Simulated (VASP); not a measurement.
A run of VASP 6.6.1 is set up as follows.

File INCAR:

```
SYSTEM = SiC
PREC = Accurate ; ENCUT = 600
EDIFF = 1E-6 ; ISMEAR = 0
SIGMA = 0.02 ; LREAL = .False.
LASPH = .True. ; NELM = 120
ALGO = Normal ; ISIF = 2
LWAVE = .False. ; LCHARG = .False.
GGA = PE ; NBANDS = 11
GGA_COMPAT = .False.
```

Contents of KPOINTS:

```
Automatic mesh
0
Gamma
  22 22 22
  0 0 0
```

File POSCAR:

```
SiC
1.0
    0.0000000000      2.1898182033      2.1898182033
    2.1898182033      0.0000000000      2.1898182033
    2.1898182033      2.1898182033      0.0000000000
Si C
1 1
Direct
    0.0000000000      0.0000000000      0.0000000000
    0.2500000000      0.2500000000      0.2500000000
```

Potentials or basis: VASP PAW PBE potentials, release 64 (Si, C).

The run is started by

```console
$ cat potpaw_PBE.64/Si/POTCAR potpaw_PBE.64/C/POTCAR > POTCAR
$ mpirun -np 1 vasp_std > vasp.out
```

What does it give for the pressure?

-0.2 GPa.

Predict the band gap on the k mesh.

1.37 eV (least direct gap 4.53 eV).

A k mesh can miss the band edges.

Timing: the PBE single point behind this (2 atoms in its input) took 3 min of wall time on one MPI rank of Intel Xeon 8481C. The host was shared, so the time is rough.
